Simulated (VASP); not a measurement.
# Pt3Au in VASP: single point with PBE

Aim: the single point of Pt3Au with PBE.

Program: VASP 6.6.1. These are calculated values, not measurements. Logs are shortened: lines on timing, memory, paths and dates and some standing lists are left out, and cuts for length are marked.

### Step 1. The cell of the first run

The cell holds a slab with vacuum, 4 atoms: a = 2.808 Å, b = 2.808 Å, c = 22.878 Å, α = 90.00°, β = 90.00°, γ = 120.00°.

### Step 2. Single point, PBE

INCAR

```
SYSTEM = Pt3Au
PREC = Accurate
ENCUT = 400
EDIFF = 1E-6
ISMEAR = -1
SIGMA = 0.08
LREAL = .FALSE.
LASPH = .TRUE.
NELM = 120
ALGO = Normal
ISIF = 2
LWAVE = .FALSE.
LCHARG = .FALSE.
LDIPOL = .TRUE.
IDIPOL = 3
DIPOL = 0.5 0.5 0.500
GGA = PE
NBANDS = 28
GGA_COMPAT = .FALSE.
NELMDL = -8
```

KPOINTS

```
regular mesh
0
G
  13 13 1
  0 0 0
```

POSCAR

```
Pt3Au
1.0
    2.8080030018      0.0000000000      0.0000000000
   -1.4040015009      2.4318019335      0.0000000000
    0.0000000000      0.0000000000     22.8782000000
Au Pt
1 3
Direct
    0.0000000000      0.0000000000      0.3495850144
    0.3333333333      0.6666666667      0.4503566078
    0.6666666667      0.3333333333      0.5496433921
    0.0000000000      0.0000000000      0.6504149850
```

Potentials or basis: VASP PAW PBE potentials, release 64 (Au, Pt).

The run is started by

```sh
$ cat potpaw_PBE.64/Au/POTCAR potpaw_PBE.64/Pt/POTCAR > POTCAR
$ mpirun -np 1 vasp_std > vasp.out
```

OUTCAR:

```text
SYSTEM = Pt3Au
   PREC = Accurate
   ENCUT = 400
   EDIFF = 1E-6
   ISMEAR = -1
   LREAL = .FALSE.
   LASPH = .TRUE.
   NELM = 120
   ISIF = 2
   GGA = PE
   NELMDL = -8

 ion  position               nearest neighbor table
   1  0.000  0.000  0.350-   2 2.82   2 2.82   2 2.82
   2  0.333  0.667  0.450-   3 2.79   3 2.79   3 2.79   1 2.82   1 2.82   1 2.82
   3  0.667  0.333  0.550-   2 2.79   2 2.79   2 2.79   4 2.82   4 2.82   4 2.82
   4  0.000  0.000  0.650-   3 2.82   3 2.82   3 2.82

  LATTYP: Found a hexagonal cell.
 ALAT       =     2.8080030018
 C/A-ratio  =     8.1474984127

  Lattice vectors:

 A1 = (   2.8080030018,   0.0000000000,   0.0000000000)
 A2 = (  -1.4040015009,   2.4318019335,   0.0000000000)
 A3 = (   0.0000000000,   0.0000000000,  22.8782000000)

Analysis of symmetry for initial positions (statically):
=====================================================================
 Subroutine PRICEL returns:
 Original cell was already a primitive cell.

 Routine SETGRP: Setting up the symmetry group for a
 hexagonal supercell.

 Subroutine GETGRP returns: Found  6 space group operations
 (whereof  6 operations were pure point group operations)
 out of a pool of 24 trial point group operations.

The static configuration has the point symmetry C_3v.

Analysis of symmetry for dynamics (positions and initial velocities):
=====================================================================
 Subroutine PRICEL returns:
 Original cell was already a primitive cell.

 Routine SETGRP: Setting up the symmetry group for a
 hexagonal supercell.

 Subroutine GETGRP returns: Found  6 space group operations
 (whereof  6 operations were pure point group operations)
 out of a pool of 24 trial point group operations.

The dynamic configuration has the point symmetry C_3v.

 Subroutine INISYM returns: Found  6 space group operations
 (whereof  6 operations are pure point group operations),
 and found     1 'primitive' translations

----------------------------------------------------------------------------------------

                                     Primitive cell

  volume of cell :     156.2240

  direct lattice vectors                    reciprocal lattice vectors
     2.808003002  0.000000000  0.000000000     0.356124975  0.205608850  0.000000000
    -1.404001501  2.431801934  0.000000000     0.000000000  0.411217701  0.000000000
     0.000000000  0.000000000 22.878200000     0.000000000  0.000000000  0.043709732

  length of vectors
     2.808003002  2.808003002 22.878200000     0.411217701  0.411217701  0.043709732

  position of ions in fractional coordinates (direct lattice)
     0.000000000  0.000000000  0.349585014
     0.333333333  0.666666667  0.450356608
     0.666666667  0.333333333  0.549643392
     0.000000000  0.000000000  0.650414985

  ion indices of the primitive-cell ions
   primitive index   ion index
                 1           1
                 2           2
                 3           3
                 4           4

----------------------------------------------------------------------------------------

 KPOINTS: regular mesh

Automatic generation of k-mesh.
 Grid dimensions read from file:
 generate k-points for:   13   13    1

 Generating k-lattice:

  Cartesian coordinates                     Fractional coordinates (reciprocal lattice)
     0.027394229  0.015816065  0.000000000     0.076923077 -0.000000000  0.000000000
     0.000000000  0.031632131  0.000000000     0.000000000  0.076923077  0.000000000
     0.000000000  0.000000000  0.043709732     0.000000000  0.000000000  1.000000000

  Length of vectors
     0.031632131  0.031632131  0.043709732

  Shift w.r.t. Gamma in fractional coordinates (k-lattice)
     0.000000000  0.000000000  0.000000000

 Subroutine IBZKPT returns following result:
 ===========================================

 Found     21 irreducible k-points:

 Following reciprocal coordinates:
            Coordinates               Weight
  0.000000  0.000000  0.000000      1.000000
  0.076923  0.000000  0.000000      6.000000
  0.153846  0.000000  0.000000      6.000000
  0.230769 -0.000000  0.000000      6.000000
  0.307692  0.000000  0.000000      6.000000
  0.384615  0.000000  0.000000      6.000000
[... 13 lines left out ...]
  0.384615  0.230769  0.000000      6.000000
  0.307692  0.307692  0.000000      6.000000
   k-points           NKPTS =     21   k-points in BZ     NKDIM =     21   number of bands    NBANDS=     28
   number of dos      NEDOS =    301   number of ions     NIONS =      4
   total plane-waves  NPLWV =  48600
   dimension x,y,z NGX =    18 NGY =   18 NGZ =  150
   dimension x,y,z NGXF=    36 NGYF=   36 NGZF=  300
   ions per type =               1   3
   NGX,Y,Z   is equivalent  to a cutoff of  10.66, 10.66, 10.90 a.u.
   NGXF,Y,Z  is equivalent  to a cutoff of  21.31, 21.31, 21.80 a.u.
 SYSTEM =  Pt3Au
   PREC   = accura    normal or accurate (medium, high low for compatibility)
   ISTART =      0    job   : 0-new  1-cont  2-samecut
   ICHARG =      2    charge: 1-file 2-atom 10-const
   ISPIN  =      1    spin polarized calculation?
   LNONCOLLINEAR =      F non collinear calculations
   LSORBIT =      F    spin-orbit coupling
   LASPH  =      T    aspherical Exc in radial PAW
   ENCUT  =  400.0 eV  29.40 Ry    5.42 a.u.   4.58  4.58 37.31*2*pi/ulx,y,z
   NELM   =    120;   NELMIN=  2; NELMDL= -8     # of ELM steps
   EDIFF  = 0.1E-05   stopping-criterion for ELM
   LREAL  =      F    real-space projection
   EDIFFG = 0.1E-04   stopping-criterion for IOM
   NSW    =      0    number of steps for IOM
   IBRION =     -1    ionic relax: 0-MD 1-quasi-New 2-CG
   NFREE  =      0    steps in history (QN), initial steepest desc. (CG)
   ISIF   =      2    stress and relaxation
   ISYM   =      2    0-nonsym 1-usesym 2-fastsym
   POTIM  = 0.5000    time-step for ionic-motion
   TEBEG  =    0.0;   TEEND  =   0.0 temperature during run
   PSTRESS=    0.0 pullay stress
   NELECT =      41.0000    total number of electrons
   NUPDOWN=      -1.0000    fix difference up-down
   EMIN   =  10.00;   EMAX   =-10.00  energy-range for DOS
   EFERMI =   0.00;   METHOD = LEGACY
   ISMEAR =    -1;   SIGMA  =   0.08  broadening in eV -4-tet -1-fermi 0-gaus
   EFERMI_NEDOS =   21; number of points for ismear=-14 and -15
   IALGO  =     38    algorithm
   IMIX   =      4    mixing-type and parameters
     AMIX     =   0.40;   BMIX     =  1.00
     AMIX_MAG =   1.60;   BMIX_MAG =  1.00
  volume/ion in A,a.u.               =      39.06       263.56
  Fermi-wavevector in a.u.,A,eV,Ry     =   1.048142  1.980702 14.947391  1.098602
  Thomas-Fermi vector in A             =   2.183052
   LORBIT       =      0    0 simple, 1 ext, 2 COOP (PROOUT), +10 PAW based schemes
   GGA     = PE    functional components
   LHFCALC =     F    Hartree Fock is set to
   AEXX    =    0.0000 exact exchange contribution
   IVDW    =     0    specifies the selected vdW correction
   LEPSILON=     F    determine dielectric tensor
   LRPA    =     F    only Hartree local field effects (RPA)
 non-spin polarized calculation
  energy-cutoff  :      400.00
  volume of cell :      156.22
 maximum number of plane-waves:      2880
   NGX =  9   NGY =  9   NGZ = 75

 dipolmoment           0.000000      0.000000     -0.067098 electrons x Angstroem

 number of electron      40.9999976 magnetization

 dipolmoment           0.000000      0.000000      0.015933 electrons x Angstroem

 Free energy of the ion-electron system (eV)
  ---------------------------------------------------
  ext. energy  EPLUGINS =         0.00000000
  ---------------------------------------------------
  free energy    TOTEN  =       -20.51544856 eV

  energy without entropy =      -20.38819935  energy(sigma->0) =      -20.45182395

 E-fermi :   0.9086     XC(G=0):  -6.1151

 val. band max:        0.8935424132   @ k =   0.3077   0.0000   0.0000
 cond. band min:       0.9357748056   @ k =   0.4615   0.0769   0.0000
 fundamental gap:      0.0422323924
 Fermi energy:         0.9085858627

 k-point     1 :       0.0000    0.0000    0.0000
  band No.  band energies     occupation
      1      -8.3985      2.00000
      2      -7.2299      2.00000
      3      -6.2434      2.00000
      4      -5.8435      2.00000
      5      -3.2317      2.00000
      6      -3.2317      2.00000
[... 20 lines left out ...]
     27       6.2947      0.00000
     28       7.2372      0.00000

 k-point     2 :       0.0769    0.0000    0.0000
  band No.  band energies     occupation
      1      -8.1989      2.00000
      2      -7.0328      2.00000
      3      -6.0501      2.00000
      4      -5.6520      2.00000
      5      -3.3396      2.00000
      6      -3.2418      2.00000
[... 20 lines left out ...]
     27       6.4309      0.00000
     28       7.3928      0.00000

 k-point     3 :       0.1538    0.0000    0.0000
  band No.  band energies     occupation
      1      -7.6336      2.00000
      2      -6.4933      2.00000
      3      -5.5384      2.00000
      4      -5.1403      2.00000
      5      -3.6072      2.00000
      6      -3.4304      2.00000
[... 20 lines left out ...]
     27       6.8412      0.00000
     28       7.8590      0.00000

 k-point     4 :       0.2308   -0.0000    0.0000
  band No.  band energies     occupation
      1      -6.8299      2.00000
      2      -5.8300      2.00000
      3      -5.0507      2.00000
      4      -4.5746      2.00000
      5      -4.0069      2.00000
      6      -3.5318      2.00000
[... 485 lines left out ...]
     27       8.1979      0.00000
     28       9.1741      0.00000

 k-point    20 :       0.3846    0.2308    0.0000
  band No.  band energies     occupation
      1      -4.8004      2.00000
      2      -4.7230      2.00000
      3      -4.3530      2.00000
      4      -4.1219      2.00000
      5      -3.9772      2.00000
      6      -3.7272      2.00000
[... 20 lines left out ...]
     27       8.2190      0.00000
     28       8.3612      0.00000

 k-point    21 :       0.3077    0.3077    0.0000
  band No.  band energies     occupation
      1      -4.5686      2.00000
      2      -4.4851      2.00000
      3      -4.1380      2.00000
      4      -4.0478      2.00000
      5      -3.7405      2.00000
      6      -3.5659      2.00000
[... 20 lines left out ...]
     27       8.2014      0.00000
     28       8.8859      0.00000

------------------------ aborting loop because EDIFF is reached ----------------------------------------

 vacuum level on the upper side and lower side of the slab       (xc-potential included)        -0.063        -0.454

  FORCE on cell =-STRESS in cart. coord.  units (eV):
  Direction    XX          YY          ZZ          XY          YZ          ZX
  --------------------------------------------------------------------------------------
  -------------------------------------------------------------------------------------
  Total       -1.4998668     -1.4998668      1.8752138      0.0000000      0.0000000      0.0000000
  in kB      -15.3821007    -15.3821007     19.2315258      0.0000000      0.0000000      0.0000000
  external PRESSURE =      -3.8442252 kB  Pullay stress =       0.0000000 kB

 VOLUME and BASIS-vectors are now :
 -----------------------------------------------------------------------------
  energy-cutoff  :      400.00
  volume of cell :      156.22
      direct lattice vectors                 reciprocal lattice vectors
     2.808003002  0.000000000  0.000000000     0.356124975  0.205608850  0.000000000
    -1.404001501  2.431801934  0.000000000     0.000000000  0.411217701  0.000000000
     0.000000000  0.000000000 22.878200000     0.000000000  0.000000000  0.043709732

 POSITION                                       TOTAL-FORCE (eV/Angst)
 -----------------------------------------------------------------------------------
      0.00000      0.00000      7.99788         0.000000     -0.000000     -0.653172
     -0.00000      1.62120     10.30335         0.000000      0.000000      0.459691
      1.40400      0.81060     12.57485         0.000000      0.000000      0.201397
      0.00000      0.00000     14.88032        -0.000000      0.000000     -0.007916
 -----------------------------------------------------------------------------------
    total drift:                               -0.000000     -0.000000     -0.000129

  FREE ENERGIE OF THE ION-ELECTRON SYSTEM (eV)
  ---------------------------------------------------
  free  energy   TOTEN  =       -20.5154485574 eV

  energy  without entropy=      -20.3881993519  energy(sigma->0) =      -20.45182395

 vacuum level on the upper side and lower side of the slab         6.348         5.939
```

It took 2.6 min on 1 thread of Intel Xeon 8481C, shared host; peak memory 0.23 GiB.

Results:

| Item | Value |
| --- | --- |
| Free energy | -20.5154 eV |
| Largest force | 0.653 eV/Å |
| Band gap on the k mesh | zero (an odd number of electrons rules out a gap without spin polarisation) |

Forces on the atoms (eV/Å):
```
Au   0.000  0.000 -0.653
Pt   0.000  0.000  0.460
Pt   0.000  0.000  0.201
Pt   0.000  0.000 -0.008
```

Levels at points of the mesh, in eV from the Fermi level:
| k point | band 17 | band 18 | band 19 | band 20 | band 21 | band 22 | band 23 | band 24 | band 25 | band 26 |
| --- | --- | --- | --- | --- | --- | --- | --- | --- | --- | --- |
| (0.00, 0.00, 0.00) | -2.21 | -1.44 | -1.44 | -0.82 | -0.82 | -0.61 | -0.10 | -0.10 | 0.57 | 5.00 |

Caveat: spin-orbit coupling is left out, which moves the levels of the heavy elements.

The gap in the log of VASP goes by the Fermi energy; the results here count the filled bands.